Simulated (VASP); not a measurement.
**CdS: elastic constants with PBEsol+D4**

Crystal: CdS.

```xyz
4
Lattice="4.1500 0.0000 0.0000 -2.0750 3.5940 0.0000 0.0000 0.0000 6.7370" Properties=species:S:1:pos:R:3 pbc="T T T"
Cd    2.0750    1.1980    3.3685
Cd    0.0000    2.3960    0.0000
S     2.0750    1.1980    5.8949
S     0.0000    2.3960    2.5264
```

```json
{"Program": "VASP 6.6.1", "Task": "elastic constants", "Functional": "PBEsol", "Dispersion": "D4", "Potentials or basis": "VASP PAW PBE potentials, release 64 (Cd, S)", "Cutoff": "500 eV", "k mesh": "7 × 7 × 4", "Occupations": "fermi-dirac, width 0.01 eV", "Spin": "no spin polarisation", "Dipole correction": "no", "Ions in elastic constants": "relaxed", "Further INCAR settings": "ALGO = Normal; EDIFF = 1e-08; IBRION = 6; POTIM = 0.015; NSW = 1; ISIF = 3"}
```

The voigt bulk modulus is 56 GPa and the highest phonon frequency at Γ, LO-TO splitting left out is 297 cm⁻¹. The dispersion energy per atom is -0.183 eV.

Phonon frequencies in cm⁻¹ (negative: imaginary):
| q point | frequencies |
| --- | --- |
| (0.000, 0.000, 0.000) | 0 0 0 39 39 133 229 229 232 242 242 297 |

Elastic tensor in Voigt notation (GPa, in the Cartesian axes of the cell as first typed):
```
81 47 40  0  0  0
47 81 40  0  0  0
40 40 93  0  0  0
 0  0  0 15  0  0
 0  0  0  0 15  0
 0  0  0  0  0 17
```

Clamped-ion elastic tensor (GPa):
```
110  34  22   0   0   0
 34 110  22   0   0   0
 22  22 131   0   0   0
  0   0   0  24   0   0
  0   0   0   0  24   0
  0   0   0   0   0  38
```

Run time: 21 min on 1 thread of Intel(R) Xeon(R) Platinum 8375C CPU @ 2.90GHz (Ice Lake), on a shared host, peak memory 0.42 GiB.

On the elastic constants: the pressures along x, y and z are −1.9, −1.9 and −1.3 GPa, from the first "in kB" line of OUTCAR. With IBRION = 6, VASP's tables follow a convention in which the nine constants of the upper-left block (C11, C12, …, C33) lack the cell's pressure, while stability, moduli and sound speeds follow from the slopes of stress against strain, which include it. So each of those nine had the mean of the pressures along its two axes added, and the others, such as C44, are unchanged. For a stress that isn't hydrostatic this is approximate, and the constants may still be off by about 0.61 GPa. That makes C11 81 GPa in place of 83, and the Voigt bulk modulus 56 GPa in place of 58.

Caveat: the cell is under stress, which shifts elastic constants; the PAW data sets were made with another functional, which shifts forces and pressure a little.
